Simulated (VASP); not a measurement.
CdS, 2 atoms in the cell. The structure is cubic, space group F-43m (No. 216). The conventional cell has a = 5.873 Å, b = 5.873 Å, c = 5.873 Å, α = 90.00°, β = 90.00°, γ = 90.00°. Cd (site symmetry -43m) has 4 S at 2.54 Å within 3.4 Å. Within 3.4 Å of S (site symmetry -43m) lie 4 Cd at 2.54 Å. 

- Program: VASP 6.6.1
- Task: single point
- Functional: PBE
- Potentials or basis: VASP PAW PBE potentials, release 64 (Cd, S)
- Cutoff: 500 eV
- k mesh: 10 × 10 × 10
- Occupations: gaussian, width 0.05 eV
- Spin: no spin polarisation
- Dipole correction: no
- Further INCAR settings: ALGO = Normal; EDIFF = 1e-06; NBANDS = 16

Potentials or basis: VASP PAW PBE potentials, release 64 (Cd, S).

Command:

```console
$ cat potpaw_PBE.64/Cd/POTCAR potpaw_PBE.64/S/POTCAR > POTCAR
$ mpirun -np 1 vasp_std > vasp.out
```

Hardware: 1 thread of Intel Xeon 8481C, with other jobs on the host.

Problem. Estimate the wall time of this run.

Solution. Run time: 30 s on 1 thread of Intel Xeon 8481C (shared host), peak memory 0.19 GiB. Counts: scf iterations 14, k points 47.
